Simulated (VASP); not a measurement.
# RhCl4 (Pm-3m) in VASP: further runs, part 2 of 2

VASP 6.6.1. The steps go on from the part before.

### Step 3. Single point, PBE, collinear spin, ferromagnetic start

This run uses another cell than the first one, of 21.73 Å³/atom.

INCAR reads:

```
SYSTEM = RhCl4
ALGO = Normal ; EDIFF = 1E-6
ENCUT = 500 ; GGA = PE
GGA_COMPAT = .FALSE. ; ISIF = 2
ISMEAR = 0 ; ISPIN = 2
LASPH = .TRUE. ; LCHARG = .TRUE.
LELF = .TRUE. ; LMAXMIX = 4
LORBIT = 11 ; LREAL = .FALSE.
LVHAR = .TRUE. ; LWAVE = .FALSE.
MAGMOM = 1 0 0 0 0 ; NBANDS = 34
NELM = 200 ; PREC = Accurate
SIGMA = 0.15
```

KPOINTS reads:

```
k-points
0
G
  3 3 3
  0 0 0
```

POSCAR reads:

```
RhCl4
1.0
    4.7720353823      0.0000000000      0.0000000000
    0.0000000000      4.7720353823      0.0000000000
    0.0000000000      0.0000000000      4.7720353823
Rh Cl
1 4
Direct
    0.0000000000      0.0000000000      0.0000000000
    0.5000000000      0.0000000000      0.0000000000
    0.0000000000      0.5000000000      0.0000000000
    0.0000000000      0.0000000000      0.5000000000
    0.5000000000      0.5000000000      0.5000000000
```

Potentials or basis: VASP PAW PBE potentials, release 64 (Rh_pv, Cl).

Launch:

```sh
> cat potpaw_PBE.64/Rh_pv/POTCAR potpaw_PBE.64/Cl/POTCAR > POTCAR
> mpirun -np 1 vasp_std > vasp.out
```

OUTCAR:

```text
SYSTEM = RhCl4
   EDIFF = 1E-6
   ENCUT = 500
   GGA = PE
   ISIF = 2
   ISMEAR = 0
   ISPIN = 2
   LASPH = .TRUE.
   LORBIT = 11
   LREAL = .FALSE.
   NELM = 200
   PREC = Accurate

 ion  position               nearest neighbor table
   1  0.000  0.000  0.000-   2 2.39   3 2.39   4 2.39   4 2.39   3 2.39   2 2.39
   2  0.500  0.000  0.000-   1 2.39   1 2.39
   3  0.000  0.500  0.000-   1 2.39   1 2.39
   4  0.000  0.000  0.500-   1 2.39   1 2.39
   5  0.500  0.500  0.500-

  LATTYP: Found a simple cubic cell.
 ALAT       =     4.7720353823

  Lattice vectors:

 A1 = (   4.7720353823,   0.0000000000,   0.0000000000)
 A2 = (   0.0000000000,   4.7720353823,   0.0000000000)
 A3 = (   0.0000000000,   0.0000000000,   4.7720353823)

Analysis of symmetry for initial positions (statically):
=====================================================================
 Subroutine PRICEL returns:
 Original cell was already a primitive cell.
[... 475 lines left out ...]
  --------------------------------------------------------------------------------------
  -------------------------------------------------------------------------------------
  Total       -0.0367234     -0.0367234     -0.0367234      0.0000000      0.0000000     -0.0000000
  in kB       -0.5414309     -0.5414309     -0.5414309      0.0000000      0.0000000     -0.0000000
  external PRESSURE =      -0.5414309 kB  Pullay stress =       0.0000000 kB

 VOLUME and BASIS-vectors are now :
 -----------------------------------------------------------------------------
  energy-cutoff  :      500.00
  volume of cell :      108.67
      direct lattice vectors                 reciprocal lattice vectors
     4.772035382  0.000000000  0.000000000     0.209554188  0.000000000  0.000000000
     0.000000000  4.772035382  0.000000000     0.000000000  0.209554188  0.000000000
     0.000000000  0.000000000  4.772035382     0.000000000  0.000000000  0.209554188

 POSITION                                       TOTAL-FORCE (eV/Angst)
 -----------------------------------------------------------------------------------
      0.00000      0.00000      0.00000         0.000000      0.000000      0.000000
      2.38602      0.00000      0.00000         0.000000      0.000000      0.000000
      0.00000      2.38602      0.00000         0.000000      0.000000      0.000000
      0.00000      0.00000      2.38602         0.000000      0.000000      0.000000
      2.38602      2.38602      2.38602         0.000000      0.000000      0.000000
 -----------------------------------------------------------------------------------
    total drift:                                0.000000      0.000000     -0.000000

  FREE ENERGIE OF THE ION-ELECTRON SYSTEM (eV)
  ---------------------------------------------------
  free  energy   TOTEN  =       -14.5749900913 eV

  energy  without entropy=      -14.4854713127  energy(sigma->0) =      -14.53023070

 total charge

# of ion       s       p       d       tot
------------------------------------------
    1        0.281   6.215   7.038  13.534
    2        1.613   3.421   0.000   5.034
    3        1.613   3.421   0.000   5.034
    4        1.613   3.421   0.000   5.034
    5        1.624   3.326   0.000   4.950
--------------------------------------------------
tot          6.744  19.804   7.038  33.587

 magnetization (x)

# of ion       s       p       d       tot
------------------------------------------
    1        0.001   0.001   0.345   0.347
    2        0.002   0.095   0.000   0.097
    3        0.002   0.095   0.000   0.097
    4        0.002   0.095   0.000   0.097
    5        0.006   0.248   0.000   0.254
--------------------------------------------------
tot          0.014   0.534   0.345   0.892
```

stdout:

```text
POSCAR found type information on POSCAR RhCl
 POSCAR found :  2 types and       5 ions
 scaLAPACK will be used
 LDA part: xc-table for (Slater+PW92), standard interpolation
 POSCAR, INCAR and KPOINTS ok, starting setup
 FFT: planning ... GRIDC
 FFT: planning ... GRID_SOFT
 FFT: planning ... GRID
 WAVECAR not read
 entering main loop
```

Run time: 33 s. Hardware: 1 thread of Intel Xeon 8481C, shared host; peak memory 0.24 GiB.

Results:

```
Free energy                                           : -14.5750 eV
Pressure                                              : -0.1 GPa
Net moment                                            : 1.04 μB per cell
Site moments                                          : Rh +0.35; Cl +0.10, +0.25 (each value once) μB
Valence electrons inside the program's atomic spheres : Rh 13.53; Cl 5.03, 4.95 (each value once)
```

Levels at points of the mesh, in eV from the Fermi level:
Spin up:
| k point | band 20 | band 21 | band 22 | band 23 | band 24 | band 25 | band 26 | band 27 |
| --- | --- | --- | --- | --- | --- | --- | --- | --- |
| (0.00, 0.00, 0.00) | -1.17 | -1.17 | -0.22 | -0.22 | -0.22 | 4.82 | 7.77 | 8.05 |
Spin down:
| k point | band 19 | band 20 | band 21 | band 22 | band 23 | band 24 |
| --- | --- | --- | --- | --- | --- | --- |
| (0.00, 0.00, 0.00) | -1.58 | -1.01 | -1.01 | 0.05 | 0.05 | 0.05 |

Caveat: the k points lie up to 0.44 Å⁻¹ apart; a moment this small can come from the mesh or the smearing.

### Step 4. Single point, PBE, collinear spin, ferromagnetic start

This run uses another cell than the first one, of 21.72 Å³/atom.

INCAR reads:

```
SYSTEM = RhCl4
ALGO = Normal ; EDIFF = 1E-6
ENCUT = 500 ; GGA = PE
GGA_COMPAT = .False. ; ISIF = 2
ISMEAR = 0 ; ISPIN = 2
LASPH = .True. ; LCHARG = .True.
LELF = .True. ; LMAXMIX = 4
LORBIT = 11 ; LREAL = .False.
LVHAR = .True. ; LWAVE = .False.
MAGMOM = 1 0 0 0 0 ; NBANDS = 34
NELM = 200 ; PREC = Accurate
SIGMA = 0.15
```

KPOINTS reads:

```
k-points
0
Gamma
  3 3 3
  0 0 0
```

POSCAR reads:

```
RhCl4
1.0
    4.7706806767      0.0000000000      0.0000000000
    0.0000000000      4.7706806767      0.0000000000
    0.0000000000      0.0000000000      4.7706806767
Rh Cl
1 4
Direct
    0.5000000000      0.5000000000      0.5000000000
    0.0000000000      0.5000000000      0.5000000000
    0.5000000000      0.5000000000      0.0000000000
    0.5000000000      0.0000000000      0.5000000000
    0.0000000000      0.0000000000      0.0000000000
```

Launch:

```sh
> cat potpaw_PBE.64/Rh_pv/POTCAR potpaw_PBE.64/Cl/POTCAR > POTCAR
> mpirun -np 1 vasp_std > vasp.out
```

It took 59 s on 1 thread of Intel Xeon (Emerald Rapids), shared host; peak memory 0.23 GiB.

The run converged. Its results:

```yaml
Free_energy: -14.5748 eV
Pressure: 0.0 GPa
Band_gap_on_the_k_mesh: zero (filled and empty bands overlap)
Net_moment: 1.04 μB per cell
Site_moments: Rh +0.34; Cl +0.10, +0.25 (each value once) μB
Valence_electrons_inside_the_program's_atomic_spheres: Rh 13.54; Cl 5.03, 4.95 (each value once)
```

Levels at points of the mesh, in eV from the Fermi level:
Spin up:
| k point | band 19 | band 20 | band 21 | band 22 | band 23 | band 24 | band 25 | band 26 | band 27 | band 28 |
| --- | --- | --- | --- | --- | --- | --- | --- | --- | --- | --- |
| (0.00, 0.00, 0.00) | -1.73 | -1.17 | -1.17 | -0.22 | -0.22 | -0.22 | 4.83 | 7.77 | 8.04 | 8.04 |
Spin down:
```
           k point  band 18  band 19  band 20  band 21  band 22  band 23  band 24  band 25
(0.00, 0.00, 0.00)    -1.58    -1.58    -1.01    -1.01     0.05     0.05     0.05     4.95
```

Caveat: the k points lie up to 0.44 Å⁻¹ apart, too coarse for converged energies and pressures of a metal; a moment this small can come from the mesh or the smearing.

### Step 5. Overview

```csv
cell,gap on the mesh (eV),pressure (GPa),moment (μB)
"a = 5.081 Å, 5 atoms, atomic positions A",none,0.0,2.99
"a = 4.772 Å, 5 atoms, atomic positions B",none,-0.1,1.04
"a = 4.771 Å, 5 atoms, atomic positions B",none,0.0,1.04
```

Alike in all rows: task single point; level PBE; potentials or basis VASP PAW PBE potentials, release 64 (Rh_pv, Cl); spin collinear, ferromagnetic start; k mesh 3 × 3 × 3; cutoff (eV) 500; smearing gaussian 0.15 eV.

Caveats: all runs use coarse meshes; a moment this small can come from the mesh or the smearing (at least some runs).

Absolute energies hang on the potentials; compare differences alone.
